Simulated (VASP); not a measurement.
Wanted: the native input for a VASP 6.6.1 run.

```yaml
Task: single point
Functional: PBE
Potentials_or_basis: VASP PAW PBE potentials, release 64 (Ti_sv, Te)
Cutoff: 500 eV
k_mesh: 6 × 6 × 2
Occupations: fermi-dirac, width 0.02 eV
Spin: non-collinear spin, zero start, spin-orbit coupling
Starting_moments: "[[0, 0, 0], [0, 0, 0], [0, 0, 0]] μB"
Dipole_correction: no
Further_INCAR_settings: ALGO = Normal; EDIFF = 1e-06; NBANDS = 37
```

The structure of TiTe2 lies in POSCAR:

```
TiTe2
1.0
    3.7908320878      0.0000000000      0.0000000000
   -1.8954160439      3.2829568895      0.0000000000
    0.0000000000      0.0000000000      6.5541626300
Ti Te
1 2
Direct
    0.0000000000      0.0000000000      0.0000000000
    0.3333333333      0.6666666667      0.2578174199
    0.6666666667      0.3333333333      0.7421825801
```

The input as run:

INCAR

```
SYSTEM = TiTe2
PREC = Accurate
ENCUT = 500
EDIFF = 1E-6
ISMEAR = -1
SIGMA = 0.02
LREAL = .False.
LASPH = .True.
NELM = 200
ALGO = Normal
ISIF = 2
LWAVE = .False.
LCHARG = .False.
LNONCOLLINEAR = .True.
MAGMOM = 0 0 0 0 0 0 0 0 0
LORBIT = 11
LSORBIT = .True.
GGA_COMPAT = .False.
LORBMOM = .True.
LMAXMIX = 4
GGA = PE
NBANDS = 37
```

KPOINTS

```
regular mesh
0
Gamma
  6 6 2
  0 0 0
```

Potentials or basis: VASP PAW PBE potentials, release 64 (Ti_sv, Te).

Run with:

```sh
$ cat potpaw_PBE.64/Ti_sv/POTCAR potpaw_PBE.64/Te/POTCAR > POTCAR
$ mpirun -np 1 vasp_ncl > vasp.out
```

It gave:

```
Pressure                                              : 1.0 GPa
Largest force                                         : 0.102 eV/Å
Net moment                                            : 0.00 μB per cell
Valence electrons inside the program's atomic spheres : Ti 10.17; Te 3.42
```

Caveat: the k points lie up to 0.48 Å⁻¹ apart; this functional lacks dispersion, which binds layers or chains, so the pressure and a relaxed spacing across them are unreliable.

Wall time 2.2 min on 1 thread of Intel Xeon 8481C, with other jobs on the host, peak memory 0.37 GiB.
